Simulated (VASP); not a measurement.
# ReS3 (P4/mmm) in VASP: relaxation of cell and atoms with PBE

Aim: the relaxation of cell and atoms of ReS3 with PBE.

All numbers are computed with VASP 6.6.1; they aren't measurements. Logs are shortened: lines on timing, memory, paths and dates and some standing lists are left out, and cuts for length are marked.

## 1. The cell of the first run

The structure is tetragonal, space group P4/mmm (No. 123). Conventional cell: a = 3.677 Å, b = 3.677 Å, c = 7.962 Å, α = 90.00°, β = 90.00°, γ = 90.00°. Within 2.7 Å of Re (site symmetry 4/mmm) lie 2 S at 2.03 Å. S (site symmetry 4mm) has 1 S at 1.96 Å and 1 Re at 2.03 Å within 2.6 Å. S (site symmetry 4/mmm) has 2 S at 1.96 Å within 2.6 Å.

The cell was generated, and may not be a known phase.

## 2. Relaxation of cell and atoms, PBE, collinear spin

INCAR

```
  ALGO = All
  EDIFF = 1E-7
  EDIFFG = -0.08
  ENCUT = 520
  GGA = PE
  GGA_COMPAT = F
  IBRION = 2
  ISEARCH = 1
  ISIF = 3
  ISMEAR = 0
  ISPIN = 2
  KPAR = 4
  LASPH = T
  LCHARG = F
  LMAXMIX = 4
  LORBIT = 11
  LREAL = F
  LWAVE = F
  MAGMOM = 1 0 0 0
  NELM = 300
  NELMIN = 4
  NSW = 36
  PREC = Accurate
  SIGMA = 0.15
```

KPOINTS

```
k-points
0
Gamma
  4 4 2
```

POSCAR

```
ReS3
1.0
    3.6770108000      0.0000000000      0.0000000000
    0.0000000000      3.6770108000      0.0000000000
    0.0000000000      0.0000000000      7.9624556500
Re S
1 3
Direct
    0.0000000000      0.0000000000      0.5000000000
    0.0000000000      0.0000000000      0.7544329300
    0.0000000000      0.0000000000      0.2455670700
    0.0000000000      0.0000000000      0.0000000000
```

Potentials or basis: VASP PAW PBE potentials, release 64 (Re, S).

Command:

```
> cat potpaw_PBE.64/Re/POTCAR potpaw_PBE.64/S/POTCAR > POTCAR
> mpirun -np 4 vasp_std > vasp.out
```

OUTCAR:

```text
EDIFF = 1E-7
   EDIFFG = -0.08
   ENCUT = 520
   GGA = PE
   IBRION = 2
   ISIF = 3
   ISMEAR = 0
   ISPIN = 2
   LASPH = T
   LORBIT = 11
   LREAL = F
   NELM = 300
   NELMIN = 4
   NSW = 36
   PREC = Accurate

 ion  position               nearest neighbor table
   1  0.000  0.000  0.500-   2 2.03   3 2.03
   2  0.000  0.000  0.754-   4 1.96   1 2.03
   3  0.000  0.000  0.246-   4 1.96   1 2.03
   4  0.000  0.000  0.000-   2 1.96   3 1.96

  LATTYP: Found a simple tetragonal cell.
 ALAT       =     3.6770108000
 C/A-ratio  =     2.1654697479

  Lattice vectors:

 A1 = (   3.6770108000,   0.0000000000,   0.0000000000)
 A2 = (   0.0000000000,   3.6770108000,   0.0000000000)
 A3 = (   0.0000000000,   0.0000000000,   7.9624556500)

Analysis of symmetry for initial positions (statically):
=====================================================================
 Subroutine PRICEL returns:
 Original cell was already a primitive cell.

 Routine SETGRP: Setting up the symmetry group for a
 simple tetragonal supercell.

 Subroutine GETGRP returns: Found 16 space group operations
 (whereof 16 operations were pure point group operations)
 out of a pool of 16 trial point group operations.

The static configuration has the point symmetry D_4h.

Analysis of symmetry for dynamics (positions and initial velocities):
=====================================================================
 Subroutine PRICEL returns:
 Original cell was already a primitive cell.

 Routine SETGRP: Setting up the symmetry group for a
 simple tetragonal supercell.

 Subroutine GETGRP returns: Found 16 space group operations
 (whereof 16 operations were pure point group operations)
 out of a pool of 16 trial point group operations.

The dynamic configuration has the point symmetry D_4h.

Analysis of structural, dynamic, and magnetic symmetry:
=====================================================================
 Subroutine PRICEL returns:
 Original cell was already a primitive cell.

 Routine SETGRP: Setting up the symmetry group for a
 simple tetragonal supercell.

 Subroutine GETGRP returns: Found 16 space group operations
 (whereof 16 operations were pure point group operations)
 out of a pool of 16 trial point group operations.

The overall configuration has the point symmetry D_4h.

 Subroutine INISYM returns: Found 16 space group operations
 (whereof 16 operations are pure point group operations),
 and found     1 'primitive' translations

----------------------------------------------------------------------------------------

                                     Primitive cell

  volume of cell :     107.6557

  direct lattice vectors                    reciprocal lattice vectors
     3.677010800  0.000000000  0.000000000     0.271960039  0.000000000  0.000000000
     0.000000000  3.677010800  0.000000000     0.000000000  0.271960039  0.000000000
     0.000000000  0.000000000  7.962455650     0.000000000  0.000000000  0.125589397

  length of vectors
     3.677010800  3.677010800  7.962455650     0.271960039  0.271960039  0.125589397

  position of ions in fractional coordinates (direct lattice)
     0.000000000  0.000000000  0.500000000
     0.000000000  0.000000000  0.754432930
     0.000000000  0.000000000  0.245567070
     0.000000000  0.000000000  0.000000000

  ion indices of the primitive-cell ions
   primitive index   ion index
                 1           1
                 2           2
                 3           3
                 4           4

----------------------------------------------------------------------------------------

 KPOINTS: k-points

Automatic generation of k-mesh.
 Grid dimensions read from file:
 generate k-points for:    4    4    2

 Generating k-lattice:

  Cartesian coordinates                     Fractional coordinates (reciprocal lattice)
     0.067990010  0.000000000  0.000000000     0.250000000  0.000000000  0.000000000
     0.000000000  0.067990010  0.000000000     0.000000000  0.250000000  0.000000000
     0.000000000  0.000000000  0.062794698     0.000000000  0.000000000  0.500000000

  Length of vectors
     0.067990010  0.067990010  0.062794698

  Shift w.r.t. Gamma in fractional coordinates (k-lattice)
     0.000000000  0.000000000  0.000000000

 Subroutine IBZKPT returns following result:
 ===========================================

 Found     12 irreducible k-points:

 Following reciprocal coordinates:
            Coordinates               Weight
  0.000000  0.000000  0.000000      1.000000
  0.250000  0.000000  0.000000      4.000000
  0.500000  0.000000  0.000000      2.000000
  0.250000  0.250000  0.000000      4.000000
  0.500000  0.250000  0.000000      4.000000
  0.500000  0.500000  0.000000      1.000000
  0.000000  0.000000  0.500000      1.000000
  0.250000  0.000000  0.500000      4.000000
  0.500000  0.000000  0.500000      2.000000
  0.250000  0.250000  0.500000      4.000000
  0.500000  0.250000  0.500000      4.000000
  0.500000  0.500000  0.500000      1.000000
   k-points           NKPTS =     12   k-points in BZ     NKDIM =     12   number of bands    NBANDS=     17
   number of dos      NEDOS =    301   number of ions     NIONS =      4
   total plane-waves  NPLWV =  47040
   dimension x,y,z NGX =    28 NGY =   28 NGZ =   60
   dimension x,y,z NGXF=    56 NGYF=   56 NGZF=  120
   ions per type =               1   3
   NGX,Y,Z   is equivalent  to a cutoff of  12.66, 12.66, 12.53 a.u.
   NGXF,Y,Z  is equivalent  to a cutoff of  25.32, 25.32, 25.05 a.u.
 SYSTEM =  unknown system
   PREC   = accura    normal or accurate (medium, high low for compatibility)
   ISTART =      0    job   : 0-new  1-cont  2-samecut
   ICHARG =      2    charge: 1-file 2-atom 10-const
   ISPIN  =      2    spin polarized calculation?
   LNONCOLLINEAR =      F non collinear calculations
   LSORBIT =      F    spin-orbit coupling
   LASPH  =      T    aspherical Exc in radial PAW
   ENCUT  =  520.0 eV  38.22 Ry    6.18 a.u.   6.84  6.84 14.80*2*pi/ulx,y,z
   NELM   =    300;   NELMIN=  4; NELMDL= -5     # of ELM steps
   EDIFF  = 0.1E-06   stopping-criterion for ELM
   LREAL  =      F    real-space projection
   EDIFFG = -.8E-01   stopping-criterion for IOM
   NSW    =     36    number of steps for IOM
   IBRION =      2    ionic relax: 0-MD 1-quasi-New 2-CG
   NFREE  =      1    steps in history (QN), initial steepest desc. (CG)
   ISIF   =      3    stress and relaxation
   ISYM   =      2    0-nonsym 1-usesym 2-fastsym
   POTIM  = 0.5000    time-step for ionic-motion
   TEBEG  =    0.0;   TEEND  =   0.0 temperature during run
   PSTRESS=    0.0 pullay stress
   NELECT =      25.0000    total number of electrons
   NUPDOWN=      -1.0000    fix difference up-down
   EMIN   =  10.00;   EMAX   =-10.00  energy-range for DOS
   EFERMI =   0.00;   METHOD = LEGACY
   ISMEAR =     0;   SIGMA  =   0.15  broadening in eV -4-tet -1-fermi 0-gaus
   EFERMI_NEDOS =   21; number of points for ismear=-14 and -15
   IALGO  =     58    algorithm
   IMIX   =      4    mixing-type and parameters
     AMIX     =   0.40;   BMIX     =  1.00
     AMIX_MAG =   1.60;   BMIX_MAG =  1.00
  volume/ion in A,a.u.               =      26.91       181.62
  Fermi-wavevector in a.u.,A,eV,Ry     =   1.006258  1.901551 13.776641  1.012555
  Thomas-Fermi vector in A             =   2.138989
   LORBIT       =     11    0 simple, 1 ext, 2 COOP (PROOUT), +10 PAW based schemes
   GGA     = PE    functional components
   LHFCALC =     F    Hartree Fock is set to
   AEXX    =    0.0000 exact exchange contribution
   IVDW    =     0    specifies the selected vdW correction
   LEPSILON=     F    determine dielectric tensor
   LRPA    =     F    only Hartree local field effects (RPA)
 conjugate gradient relaxation of ions
 spin polarized calculation
 Gauss-broadening in eV      SIGMA  =   0.15
  energy-cutoff  :      520.00
  volume of cell :      107.66
 maximum number of plane-waves:      2940
 NGX is ok and might be reduce to    28

--------------------------------------- Ionic step        1  -------------------------------------------

 number of electron      25.0000006 magnetization       1.3163443

 Free energy of the ion-electron system (eV)
  ---------------------------------------------------
  ext. energy  EPLUGINS =         0.00000000
  ---------------------------------------------------
  free energy    TOTEN  =       -18.28255819 eV

  energy without entropy =      -18.22444331  energy(sigma->0) =      -18.25350075

------------------------ aborting loop because EDIFF is reached ----------------------------------------

  FORCE on cell =-STRESS in cart. coord.  units (eV):
  Direction    XX          YY          ZZ          XY          YZ          ZX
  --------------------------------------------------------------------------------------
  -------------------------------------------------------------------------------------
  Total       -3.5344633     -3.5344633     37.1005014      0.0000000      0.0000000     -0.0000000
  in kB      -52.6013906    -52.6013906    552.1454835      0.0000000      0.0000000     -0.0000000
  external PRESSURE =     148.9809007 kB  Pullay stress =       0.0000000 kB
[... 25 lines left out ...]
--------------------------------------- Ionic step        2  -------------------------------------------

 number of electron      24.9999993 magnetization       2.7754868

 E-fermi :  -0.2685     XC(G=0):  -7.7510

 val. band max:       -0.3064777198   @ k =   0.2500   0.0000   0.5000
 cond. band min:      -0.2150440989   @ k =   0.2500   0.2500   0.0000
 fundamental gap:      0.0914336209
 Fermi energy:        -0.2684695350

 spin component 1

 k-point     1 :       0.0000    0.0000    0.0000
  band No.  band energies     occupation
      1     -12.3727      1.00000
      2     -11.7918      1.00000
      3     -11.0001      1.00000
      4      -4.4602      1.00000
      5      -3.7004      1.00000
      6      -2.8928      1.00000
[... 541 lines left out ...]
  FREE ENERGIE OF THE ION-ELECTRON SYSTEM (eV)
  ---------------------------------------------------
  free  energy   TOTEN  =       -16.6023621608 eV

  energy  without entropy=      -16.5466107558  energy(sigma->0) =      -16.57448646

 E-fermi :   2.9538     XC(G=0):  -9.3336

 val. band max:        2.9240893470   @ k =   0.2500   0.0000   0.0000
 cond. band min:       2.9600021349   @ k =   0.5000   0.0000   0.5000
 fundamental gap:      0.0359127879
 Fermi energy:         2.9537619156

 spin component 1

 k-point     1 :       0.0000    0.0000    0.0000
  band No.  band energies     occupation
      1     -12.0775      1.00000
      2     -10.4345      1.00000
      3      -9.0023      1.00000
      4      -2.8438      1.00000
      5      -1.3787      1.00000
      6      -0.7470      1.00000
[... 460 lines left out ...]
      4      -3.7208      1.00000
      5      -1.7266      1.00000
      6      -1.7266      1.00000
[... 9 lines left out ...]
     16       4.9678      0.00000
     17       7.8366      0.00000

 E-fermi :  17.3641     XC(G=0): -14.2709

 val. band max:       17.3317044680   @ k =   0.5000   0.2500   0.0000
 cond. band min:      16.7109694911   @ k =   0.5000   0.5000   0.5000
 fundamental gap:     -0.6207349768
 Fermi energy:        17.3641435350

 spin component 1

 k-point     1 :       0.0000    0.0000    0.0000
  band No.  band energies     occupation
      1      -7.7280      1.00000
      2      -5.8954      1.00000
      3      -4.0407      1.00000
      4       3.4340      1.00000
      5       5.6277      1.00000
      6       6.9686      1.00000
[... 460 lines left out ...]
      4       6.7763      1.00000
      5       7.9088      1.00000
      6       8.2447      1.00000
[... 9 lines left out ...]
     16      21.9693      0.00000
     17      34.0298      0.00000

[... ionic steps 4 to 30 ...]

--------------------------------------- Ionic step       31  -------------------------------------------

 number of electron      25.0000007 magnetization       0.0000048

 number of electron      25.0000007 magnetization      -0.0000113
[... 75 lines left out ...]
 number of electron      25.0000007 magnetization      -0.0000004

 number of electron      25.0000007 magnetization       0.0000086

 Free energy of the ion-electron system (eV)
  ---------------------------------------------------
  ext. energy  EPLUGINS =         0.00000000
  ---------------------------------------------------
  free energy    TOTEN  =       -22.35957843 eV

  energy without entropy =      -22.34268474  energy(sigma->0) =      -22.35113159

 E-fermi :   6.8299     XC(G=0): -11.2338

 val. band max:        6.5732274810   @ k =   0.2500   0.0000   0.5000
 cond. band min:       6.8528006842   @ k =   0.2500   0.2500   0.0000
 fundamental gap:      0.2795732032
 Fermi energy:         6.8298575784

 spin component 1

 k-point     1 :       0.0000    0.0000    0.0000
  band No.  band energies     occupation
      1      -9.5036      1.00000
      2      -8.7922      1.00000
      3      -7.6547      1.00000
      4      -0.6492      1.00000
      5      -0.1225      1.00000
      6       1.3693      1.00000
[... 503 lines left out ...]
  FREE ENERGIE OF THE ION-ELECTRON SYSTEM (eV)
  ---------------------------------------------------
  free  energy   TOTEN  =       -22.3595784307 eV

  energy  without entropy=      -22.3426841440  energy(sigma->0) =      -22.35113129

 reached required accuracy - stopping structural energy minimisation

 total charge

# of ion       s       p       d       tot
------------------------------------------
    1        0.633   0.534   4.813   5.980
    2        1.415   2.125   0.000   3.540
    3        1.415   2.125   0.000   3.540
    4        1.437   2.073   0.000   3.510
--------------------------------------------------
tot          4.899   6.857   4.813  16.569

 magnetization (x)

# of ion       s       p       d       tot
------------------------------------------
    1        0.000  -0.000   0.000   0.000
    2       -0.000  -0.000   0.000  -0.000
    3       -0.000  -0.000   0.000  -0.000
    4       -0.000   0.000   0.000   0.000
--------------------------------------------------
tot         -0.000  -0.000   0.000   0.000
```

Wall time 57 min (4 MPI ranks of Intel Xeon Platinum 8259CL at 2.50GHz (Skylake/Cascade Lake), shared host); peak memory 0.31 GiB.

Results:

- Free energy: -22.3596 eV
- Relaxed volume: 16.76 Å³/atom
- Relaxed cell: a = 2.587 Å, b = 2.587 Å, c = 10.020 Å, α = 90.00°, β = 90.00°, γ = 90.00°
- Space group after relaxing (to 0.1 Å): P4/mmm (No. 123)
- Pressure after relaxing: 0.3 GPa
- Largest force after relaxing: 0.008 eV/Å
- Net moment: 0.00 μB per cell
- Valence electrons inside the program's atomic spheres: Re 5.98; S 3.54, 3.51 (each value once)

Forces on the atoms (eV/Å):
```
Re   0.000  0.000  0.000
S    0.000  0.000 -0.008
S    0.000  0.000  0.008
S    0.000  0.000  0.000
```

Stress tensor (GPa, compression positive):
```
0.25 0.00 0.00
0.00 0.25 0.00
0.00 0.00 0.48
```

Final structure:
```
Re S
1.0
     2.58703    0.00000    0.00000
     0.00000    2.58703    0.00000
     0.00000    0.00000   10.01959
Re S
1 3
Direct
  0.00000 0.00000 0.50000
  0.00000 0.00000 0.74268
  0.00000 0.00000 0.25732
  0.00000 0.00000 0.00000
```

Caveat: the k points lie up to 0.61 Å⁻¹ apart in the final cell; the volume moved by over 15 % at a fixed basis, so the end points are rough; spin-orbit coupling is left out, which moves the levels of the heavy elements.
